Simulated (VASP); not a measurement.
# PtSe2 in VASP: notebook

PtSe2 is run at these levels: PBE+D3(BJ); tasks: single point.

Everything below comes from runs of VASP 6.6.1. Logs are shortened: lines on timing, memory, paths and dates and some standing lists are left out, and cuts for length are marked.

### 1 The cell of the first run

The cell holds a slab with vacuum, 6 atoms: a = 3.566 Å, b = 3.566 Å, c = 23.529 Å, α = 90.00°, β = 90.00°, γ = 120.00°.

### 2 Single point, PBE+D3(BJ) (layers slid over each other)

The input, INCAR:

```
ALGO = Normal
DIPOL = 0.5 0.5 0.417
EDIFF = 1E-6
ENCUT = 400
GGA = PE
GGA_COMPAT = F
IDIPOL = 3
ISIF = 2
ISMEAR = 0
IVDW = 12
LASPH = T
LCHARG = F
LDIPOL = T
LREAL = F
LWAVE = F
NBANDS = 31
NELM = 120
NELMDL = -8
PREC = Accurate
SIGMA = 0.1
```

The input, KPOINTS:

```
k-points
0
Gamma
  9 9 1
```

The input, POSCAR:

```
PtSe2
1.0
    3.5659183294      0.0000000000      0.0000000000
   -1.7829591647      3.0881758611      0.0000000000
    0.0000000000      0.0000000000     23.5292622539
Pt Se
2 4
Direct
    0.0000000000      0.0000000000      0.2553125338
    1.0000000000      1.0000000000      0.5793614157
    0.3333333333      0.6666666667      0.3193738523
    0.3333333333      0.6666666667      0.1912512152
    0.6666666667      0.3333333333      0.6434227342
    0.6666666667      0.3333333333      0.5153000972
```

Potentials or basis: VASP PAW PBE potentials, release 64 (Pt, Se).

The run is started by

```console
$ cat potpaw_PBE.64/Pt/POTCAR potpaw_PBE.64/Se/POTCAR > POTCAR
$ mpirun -np 1 vasp_std > vasp.out
```

OUTCAR:

```text
EDIFF = 1E-6
   ENCUT = 400
   GGA = PE
   ISIF = 2
   ISMEAR = 0
   IVDW = 12
   LASPH = T
   LREAL = F
   NELM = 120
   NELMDL = -8
   PREC = Accurate
 IVDW          = 12

 ion  position               nearest neighbor table
   1  0.000  0.000  0.255-   3 2.55   3 2.55   3 2.55   4 2.55   4 2.55   4 2.55
   2  0.000  0.000  0.579-   5 2.55   6 2.55   5 2.55   6 2.55   5 2.55   6 2.55
   3  0.333  0.667  0.319-   1 2.55   1 2.55   1 2.55
   4  0.333  0.667  0.191-   1 2.55   1 2.55   1 2.55
   5  0.667  0.333  0.643-   2 2.55   2 2.55   2 2.55
   6  0.667  0.333  0.515-   2 2.55   2 2.55   2 2.55

  LATTYP: Found a hexagonal cell.
 ALAT       =     3.5659183294
 C/A-ratio  =     6.5983738494

  Lattice vectors:

 A1 = (   3.5659183294,   0.0000000000,   0.0000000000)
 A2 = (  -1.7829591647,   3.0881758611,   0.0000000000)
 A3 = (   0.0000000000,   0.0000000000,  23.5292622539)

Analysis of symmetry for initial positions (statically):
=====================================================================
 Subroutine PRICEL returns:
 Original cell was already a primitive cell.

 Routine SETGRP: Setting up the symmetry group for a
 hexagonal supercell.

 Subroutine GETGRP returns: Found 12 space group operations
 (whereof  6 operations were pure point group operations)
 out of a pool of 24 trial point group operations.

The static configuration has the point symmetry C_3v.
 The point group associated with its full space group is D_3d.

Analysis of symmetry for dynamics (positions and initial velocities):
=====================================================================
 Subroutine PRICEL returns:
 Original cell was already a primitive cell.

 Routine SETGRP: Setting up the symmetry group for a
 hexagonal supercell.

 Subroutine GETGRP returns: Found 12 space group operations
 (whereof  6 operations were pure point group operations)
 out of a pool of 24 trial point group operations.

The dynamic configuration has the point symmetry C_3v.
 The point group associated with its full space group is D_3d.

 Subroutine INISYM returns: Found 12 space group operations
 (whereof  6 operations are pure point group operations),
 and found     1 'primitive' translations

----------------------------------------------------------------------------------------

                                     Primitive cell

  volume of cell :     259.1085

  direct lattice vectors                    reciprocal lattice vectors
     3.565918329  0.000000000  0.000000000     0.280432671  0.161907878  0.000000000
    -1.782959165  3.088175861  0.000000000     0.000000000  0.323815756  0.000000000
     0.000000000  0.000000000 23.529262254     0.000000000  0.000000000  0.042500270

  length of vectors
     3.565918329  3.565918329 23.529262254     0.323815756  0.323815756  0.042500270

  position of ions in fractional coordinates (direct lattice)
     0.000000000  0.000000000  0.255312534
     0.000000000  0.000000000  0.579361416
     0.333333333  0.666666667  0.319373852
     0.333333333  0.666666667  0.191251215
     0.666666667  0.333333333  0.643422734
     0.666666667  0.333333333  0.515300097

  ion indices of the primitive-cell ions
   primitive index   ion index
                 1           1
                 2           2
                 3           3
                 4           4
                 5           5
                 6           6

----------------------------------------------------------------------------------------

 KPOINTS: k-points

Automatic generation of k-mesh.
 Grid dimensions read from file:
 generate k-points for:    9    9    1

 Generating k-lattice:

  Cartesian coordinates                     Fractional coordinates (reciprocal lattice)
     0.031159186  0.017989764  0.000000000     0.111111111  0.000000000  0.000000000
     0.000000000  0.035979528  0.000000000     0.000000000  0.111111111  0.000000000
     0.000000000  0.000000000  0.042500270     0.000000000  0.000000000  1.000000000

  Length of vectors
     0.035979528  0.035979528  0.042500270

  Shift w.r.t. Gamma in fractional coordinates (k-lattice)
     0.000000000  0.000000000  0.000000000

 Subroutine IBZKPT returns following result:
 ===========================================

 Found     12 irreducible k-points:

 Following reciprocal coordinates:
            Coordinates               Weight
  0.000000  0.000000  0.000000      1.000000
  0.111111  0.000000  0.000000      6.000000
  0.222222  0.000000  0.000000      6.000000
  0.333333  0.000000  0.000000      6.000000
  0.444444  0.000000  0.000000      6.000000
  0.111111  0.111111  0.000000      6.000000
  0.222222  0.111111  0.000000     12.000000
  0.333333  0.111111  0.000000     12.000000
  0.444444  0.111111  0.000000      6.000000
  0.222222  0.222222  0.000000      6.000000
  0.333333  0.222222  0.000000     12.000000
  0.333333  0.333333  0.000000      2.000000
   k-points           NKPTS =     12   k-points in BZ     NKDIM =     12   number of bands    NBANDS=     31
   number of dos      NEDOS =    301   number of ions     NIONS =      6
   total plane-waves  NPLWV =  92160
   dimension x,y,z NGX =    24 NGY =   24 NGZ =  160
   dimension x,y,z NGXF=    48 NGYF=   48 NGZF=  320
   ions per type =               2   4
   NGX,Y,Z   is equivalent  to a cutoff of  11.19, 11.19, 11.30 a.u.
   NGXF,Y,Z  is equivalent  to a cutoff of  22.38, 22.38, 22.61 a.u.
 SYSTEM =  unknown system
   PREC   = accura    normal or accurate (medium, high low for compatibility)
   ISTART =      0    job   : 0-new  1-cont  2-samecut
   ICHARG =      2    charge: 1-file 2-atom 10-const
   ISPIN  =      1    spin polarized calculation?
   LNONCOLLINEAR =      F non collinear calculations
   LSORBIT =      F    spin-orbit coupling
   LASPH  =      T    aspherical Exc in radial PAW
   ENCUT  =  400.0 eV  29.40 Ry    5.42 a.u.   5.82  5.82 38.37*2*pi/ulx,y,z
   NELM   =    120;   NELMIN=  2; NELMDL= -8     # of ELM steps
   EDIFF  = 0.1E-05   stopping-criterion for ELM
   LREAL  =      F    real-space projection
   EDIFFG = 0.1E-04   stopping-criterion for IOM
   NSW    =      0    number of steps for IOM
   IBRION =     -1    ionic relax: 0-MD 1-quasi-New 2-CG
   NFREE  =      0    steps in history (QN), initial steepest desc. (CG)
   ISIF   =      2    stress and relaxation
   ISYM   =      2    0-nonsym 1-usesym 2-fastsym
   POTIM  = 0.5000    time-step for ionic-motion
   TEBEG  =    0.0;   TEEND  =   0.0 temperature during run
   PSTRESS=    0.0 pullay stress
   NELECT =      44.0000    total number of electrons
   NUPDOWN=      -1.0000    fix difference up-down
   EMIN   =  10.00;   EMAX   =-10.00  energy-range for DOS
   EFERMI =   0.00;   METHOD = LEGACY
   ISMEAR =     0;   SIGMA  =   0.10  broadening in eV -4-tet -1-fermi 0-gaus
   EFERMI_NEDOS =   21; number of points for ismear=-14 and -15
   IALGO  =     38    algorithm
   IMIX   =      4    mixing-type and parameters
     AMIX     =   0.40;   BMIX     =  1.00
     AMIX_MAG =   1.60;   BMIX_MAG =  1.00
  volume/ion in A,a.u.               =      43.18       291.43
  Fermi-wavevector in a.u.,A,eV,Ry     =   0.906564  1.713158 11.182061  0.821858
  Thomas-Fermi vector in A             =   2.030267
   LORBIT       =      0    0 simple, 1 ext, 2 COOP (PROOUT), +10 PAW based schemes
   GGA     = PE    functional components
   LHFCALC =     F    Hartree Fock is set to
   AEXX    =    0.0000 exact exchange contribution
   IVDW    =    12    specifies the selected vdW correction
   LEPSILON=     F    determine dielectric tensor
   LRPA    =     F    only Hartree local field effects (RPA)
 non-spin polarized calculation
 Gauss-broadening in eV      SIGMA  =   0.10
  energy-cutoff  :      400.00
  volume of cell :      259.11
 maximum number of plane-waves:      4729
 NGX is ok and might be reduce to    24
   NGX = 11   NGY = 11   NGZ = 77

 dipolmoment           0.000000      0.000000      0.000018 electrons x Angstroem

 number of electron      43.9999999 magnetization

 dipolmoment           0.000000      0.000000     -0.000005 electrons x Angstroem

 Free energy of the ion-electron system (eV)
  ---------------------------------------------------
  ext. energy  EPLUGINS =         0.00000000
  ---------------------------------------------------
  free energy    TOTEN  =       -25.84022673 eV

  energy without entropy =      -25.81110340  energy(sigma->0) =      -25.82566506

 E-fermi :   0.4866     XC(G=0):  -5.8987

 val. band max:        0.4452842585   @ k =   0.2222   0.0000   0.0000
 cond. band min:       0.5043764177   @ k =   0.1111   0.1111   0.0000
 fundamental gap:      0.0590921592
 Fermi energy:         0.4865643883

 k-point     1 :       0.0000    0.0000    0.0000
  band No.  band energies     occupation
      1     -14.6335      2.00000
      2     -14.6282      2.00000
      3     -13.1343      2.00000
      4     -13.1230      2.00000
      5      -6.0177      2.00000
      6      -5.9574      2.00000
[... 23 lines left out ...]
     30       5.0371      0.00000
     31       5.7998      0.00000

 k-point     2 :       0.1111    0.0000    0.0000
  band No.  band energies     occupation
      1     -14.5127      2.00000
      2     -14.5075      2.00000
      3     -13.0752      2.00000
      4     -13.0645      2.00000
      5      -5.8728      2.00000
      6      -5.8140      2.00000
[... 23 lines left out ...]
     30       5.2606      0.00000
     31       6.0506      0.00000

 k-point     3 :       0.2222    0.0000    0.0000
  band No.  band energies     occupation
      1     -14.1845      2.00000
      2     -14.1797      2.00000
      3     -12.9177      2.00000
      4     -12.9087      2.00000
      5      -5.5688      2.00000
      6      -5.5231      2.00000
[... 295 lines left out ...]
     30       6.3488      0.00000
     31       7.5143      0.00000

 k-point    12 :       0.3333    0.3333    0.0000
  band No.  band energies     occupation
      1     -13.2293      2.00000
      2     -13.2292      2.00000
      3     -12.4730      2.00000
      4     -12.4729      2.00000
      5      -5.7164      2.00000
      6      -5.7163      2.00000
[... 23 lines left out ...]
     30       5.3838      0.00000
     31       7.9901      0.00000

------------------------ aborting loop because EDIFF is reached ----------------------------------------

 vacuum level on the upper side and lower side of the slab       (xc-potential included)        -0.188        -0.187

 Edisp (eV)   -1.99503

 E8    (eV) :    -0.8869

  FORCE on cell =-STRESS in cart. coord.  units (eV):
  Direction    XX          YY          ZZ          XY          YZ          ZX
  --------------------------------------------------------------------------------------
  -------------------------------------------------------------------------------------
  Total      -0.04762    -0.04762    -0.62691    -0.00000     0.00000     0.00000
  in kB      -0.29446    -0.29446    -3.87646    -0.00000     0.00000     0.00000
  external pressure =       -1.49 kB  Pullay stress =        0.00 kB

 VOLUME and BASIS-vectors are now :
 -----------------------------------------------------------------------------
  energy-cutoff  :      400.00
  volume of cell :      259.11
      direct lattice vectors                 reciprocal lattice vectors
     3.565918329  0.000000000  0.000000000     0.280432671  0.161907878  0.000000000
    -1.782959165  3.088175861  0.000000000     0.000000000  0.323815756  0.000000000
     0.000000000  0.000000000 23.529262254     0.000000000  0.000000000  0.042500270

 POSITION                                       TOTAL-FORCE (eV/Angst)
 -----------------------------------------------------------------------------------
      0.00000      0.00000      6.00732         0.000000      0.000000      0.073042
      0.00000      0.00000     13.63195        -0.000000      0.000000     -0.073042
     -0.00000      2.05878      7.51463        -0.000000      0.000000      0.063879
     -0.00000      2.05878      4.50000         0.000000     -0.000000     -0.028824
      1.78296      1.02939     15.13926        -0.000000      0.000000      0.028824
      1.78296      1.02939     12.12463         0.000000     -0.000000     -0.063879
 -----------------------------------------------------------------------------------
    total drift:                                0.000000     -0.000000     -0.000143

  FREE ENERGIE OF THE ION-ELECTRON SYSTEM (eV)
  ---------------------------------------------------
  free  energy   TOTEN  =       -27.8352608844 eV

  energy  without entropy=      -27.8061375566  energy(sigma->0) =      -27.82069922

 vacuum level on the upper side and lower side of the slab         5.071         5.074
```

Run time: 2.1 min. Hardware: 1 thread of Intel Xeon 8481C, shared host; peak memory 0.31 GiB.

What came out:

| Quantity | Value |
| --- | --- |
| Free energy | -27.8353 eV |
| Largest force | 0.073 eV/Å |
| Band gap on the k mesh | zero (bands 22 and 23 overlap by 0.81 eV) |
| Dispersion energy per atom | -0.333 eV |

Forces on the atoms (eV/Å):
```
Pt   0.000  0.000  0.073
Pt   0.000  0.000 -0.073
Se   0.000  0.000  0.064
Se   0.000  0.000 -0.029
Se   0.000  0.000  0.029
Se   0.000  0.000 -0.064
```

Levels at points of the mesh, in eV from the Fermi level:
| k point | band 18 | band 19 | band 20 | band 21 | band 22 | band 23 | band 24 | band 25 | band 26 | band 27 |
| --- | --- | --- | --- | --- | --- | --- | --- | --- | --- | --- |
| (0.00, 0.00, 0.00) | -1.61 | 0.66 | 0.66 | 0.66 | 0.66 | 0.88 | 0.88 | 0.89 | 0.89 | 2.73 |

Caveat: the cell differs from its parent crystal (layers slid over each other); spin-orbit coupling is left out, which moves the levels of the heavy elements.

### 3 Single point, PBE+D3(BJ) (layers slid over each other)

The input, INCAR:

```
  PREC = Accurate
  ENCUT = 400
  EDIFF = 1E-6
  ISMEAR = 0
  SIGMA = 0.1
  LREAL = F
  LASPH = T
  NELM = 120
  ALGO = Normal
  ISIF = 2
  LWAVE = F
  LCHARG = F
  LDIPOL = T
  IDIPOL = 3
  DIPOL = 0.5 0.5 0.379
  GGA = PE
  IVDW = 12
  NBANDS = 31
  GGA_COMPAT = F
  NELMDL = -8
```

The input, KPOINTS:

```
Automatic mesh
0
Gamma
  9 9 1
```

The input, POSCAR:

```
PtSe2
1.0
    3.5659183294      0.0000000000      0.0000000000
   -1.7829591647      3.0881758611      0.0000000000
    0.0000000000      0.0000000000     23.5292622539
Pt Se
2 4
Direct
    0.0000000000      0.0000000000      0.2553125338
    1.3333333333      0.6666666667      0.5028609296
    0.3333333333      0.6666666667      0.3193738523
    0.3333333333      0.6666666667      0.1912512152
    1.0000000000      0.0000000000      0.5669222481
    1.0000000000      0.0000000000      0.4387996111
```

Potentials or basis: VASP PAW PBE potentials, release 64 (Pt, Se).

The run is started by

```console
$ cat potpaw_PBE.64/Pt/POTCAR potpaw_PBE.64/Se/POTCAR > POTCAR
$ mpirun -np 1 vasp_std > vasp.out
```

OUTCAR:

```text
PREC = Accurate
   ENCUT = 400
   EDIFF = 1E-6
   ISMEAR = 0
   LREAL = F
   LASPH = T
   NELM = 120
   ISIF = 2
   GGA = PE
   IVDW = 12
   NELMDL = -8
 IVDW          = 12

 ion  position               nearest neighbor table
   1  0.000  0.000  0.255-   3 2.55   3 2.55   3 2.55   4 2.55   4 2.55   4 2.55
   2  0.333  0.667  0.503-   6 2.55   5 2.55   6 2.55   5 2.55   6 2.55   5 2.55
   3  0.333  0.667  0.319-   1 2.55   1 2.55   1 2.55
   4  0.333  0.667  0.191-   1 2.55   1 2.55   1 2.55
   5  0.000  0.000  0.567-   2 2.55   2 2.55   2 2.55
   6  0.000  0.000  0.439-   2 2.55   2 2.55   2 2.55

  LATTYP: Found a hexagonal cell.
 ALAT       =     3.5659183294
 C/A-ratio  =     6.5983738494

  Lattice vectors:

 A1 = (   3.5659183294,   0.0000000000,   0.0000000000)
 A2 = (  -1.7829591647,   3.0881758611,   0.0000000000)
 A3 = (   0.0000000000,   0.0000000000,  23.5292622539)

Analysis of symmetry for initial positions (statically):
=====================================================================
 Subroutine PRICEL returns:
 Original cell was already a primitive cell.

 Routine SETGRP: Setting up the symmetry group for a
 hexagonal supercell.
[... 178 lines left out ...]
      1     -14.8506      2.00000
      2     -14.6147      2.00000
      3     -13.3734      2.00000
      4     -13.0374      2.00000
      5      -6.4720      2.00000
      6      -5.7257      2.00000
[... 397 lines left out ...]
     30       5.9793      0.00000
     31       8.6321      0.00000

------------------------ aborting loop because EDIFF is reached ----------------------------------------

 vacuum level on the upper side and lower side of the slab       (xc-potential included)        -0.150        -0.150

 Edisp (eV)   -2.26845

 E8    (eV) :    -1.0027

  FORCE on cell =-STRESS in cart. coord.  units (eV):
  Direction    XX          YY          ZZ          XY          YZ          ZX
  --------------------------------------------------------------------------------------
  -------------------------------------------------------------------------------------
  Total       0.22551     0.22551    -0.83040    -0.00000     0.00000     0.00000
  in kB       1.39442     1.39442    -5.13474    -0.00000     0.00000     0.00000
  external pressure =       -0.78 kB  Pullay stress =        0.00 kB

 VOLUME and BASIS-vectors are now :
 -----------------------------------------------------------------------------
  energy-cutoff  :      400.00
  volume of cell :      259.11
      direct lattice vectors                 reciprocal lattice vectors
     3.565918329  0.000000000  0.000000000     0.280432671  0.161907878  0.000000000
    -1.782959165  3.088175861  0.000000000     0.000000000  0.323815756  0.000000000
     0.000000000  0.000000000 23.529262254     0.000000000  0.000000000  0.042500270

 POSITION                                       TOTAL-FORCE (eV/Angst)
 -----------------------------------------------------------------------------------
      0.00000      0.00000      6.00732         0.000000      0.000000      0.433041
     -0.00000      2.05878     11.83195        -0.000000      0.000000     -0.433041
     -0.00000      2.05878      7.51463         0.000000      0.000000      0.050593
     -0.00000      2.05878      4.50000         0.000000      0.000000     -0.215660
      0.00000      0.00000     13.33926        -0.000000     -0.000000      0.215660
      0.00000      0.00000     10.32463        -0.000000      0.000000     -0.050593
 -----------------------------------------------------------------------------------
    total drift:                                0.000000     -0.000000      0.000014

  FREE ENERGIE OF THE ION-ELECTRON SYSTEM (eV)
  ---------------------------------------------------
  free  energy   TOTEN  =       -28.2547286844 eV

  energy  without entropy=      -28.2360474440  energy(sigma->0) =      -28.24538806

 vacuum level on the upper side and lower side of the slab         5.157         5.157
```

OSZICAR:

```text
N       E                     dE             d eps       ncg     rms          rms(c)
DAV:   1     0.265912643676E+03    0.26591E+03   -0.15193E+04   744   0.939E+02
DAV:   2    -0.441531534756E+01   -0.27033E+03   -0.25903E+03   997   0.201E+02
DAV:   3    -0.265804882662E+02   -0.22165E+02   -0.21583E+02   893   0.614E+01
[... 17 lines left out ...]
DAV:  21    -0.259862742592E+02   -0.32778E-05   -0.39708E-07   595   0.159E-03    0.642E-04
DAV:  22    -0.259862768308E+02   -0.25716E-05   -0.10293E-07   555   0.109E-03    0.377E-04
DAV:  23    -0.259862792139E+02   -0.23831E-05   -0.57493E-08   568   0.699E-04    0.339E-04
DAV:  24    -0.259862809301E+02   -0.17162E-05   -0.33918E-08   547   0.446E-04    0.117E-04
DAV:  25    -0.259862815490E+02   -0.61897E-06   -0.17308E-08   547   0.296E-04
   1 F= -.28254729E+02 E0= -.28245388E+02  d E =-.186812E-01
```

Wall time 95 s (1 thread of Intel Xeon (Emerald Rapids), shared host); peak memory 0.3 GiB.

What came out:

- Free energy: -28.2547 eV
- Largest force: 0.433 eV/Å
- Band gap on the k mesh: zero (bands 22 and 23 overlap by 0.96 eV)
- Dispersion energy per atom: -0.378 eV

Forces in eV/Å, atoms in the order of the input:
```
Pt   0.000  0.000  0.433
Pt   0.000  0.000 -0.433
Se   0.000  0.000  0.051
Se   0.000  0.000 -0.216
Se   0.000  0.000  0.216
Se   0.000  0.000 -0.051
```

Caveat: the cell differs from its parent crystal (layers slid over each other); spin-orbit coupling is left out, which moves the levels of the heavy elements.

(Continued in part 2 of 2.)

The gap in the log of VASP goes by the Fermi energy; the results here count the filled bands.